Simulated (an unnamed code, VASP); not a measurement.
One calculation of NiSeO, two programs

```xyz
3
Lattice="3.1421 0.0000 0.0000 -1.5710 2.7211 0.0000 0.0000 0.0000 28.9178" Properties=species:S:1:pos:R:3 pbc="T T T"
Ni    0.0000    0.0000    9.1776
O     0.0000    1.8141   10.0216
Se    1.5710    0.9070    7.8008
```

Alike in both runs: task single point; functional PBE; k mesh 12 × 12 × 1; occupations fermi-dirac, width 0.02 eV; no spin polarisation.

|  | VASP | unnamed code |
| --- | --- | --- |
| version | VASP 6.6.1 | unnamed code |
| potentials or method | VASP PAW PBE potentials, release 64 (Ni, O, Se) | plane waves, PAW |
| plane-wave cutoff (eV) | 520 | 420 |
| valence electrons in the cell | 22 | 40 |

|  | VASP | unnamed code | unnamed code less VASP |
| --- | --- | --- | --- |
| rms of the force components (eV/Å) | 0.186 | 0.159 | -0.0266 |

Atom by atom the forces differ by 0.032 eV/Å (rms over components). VASP's potentials hold 22 valence electrons a cell and the unnamed code's 40, so a difference there can come from the potentials and not from the codes. The unnamed code's warnings: xc potential rough in thin density.

Run times:

|  | VASP | unnamed code |
| --- | --- | --- |
| wall time | not given | 11 s |
| run on | 1 core | 4 threads |
| processor | Intel Xeon 6975P-C (Granite Rapids) | Arm Neoverse N1 |
| launch command | `mpirun -np 1 vasp_std > vasp.out` | `dft run input.yaml --threads 4 --pin off --max-ram 5529MiB --backend cpu --events-out ev --progress --plain --runs-dir out` |

Each run was timed once on a host shared with other jobs, which can slow it. A run may also have computed things that aren't shown. The unnamed code was a development build. These times show the scale of the cost.
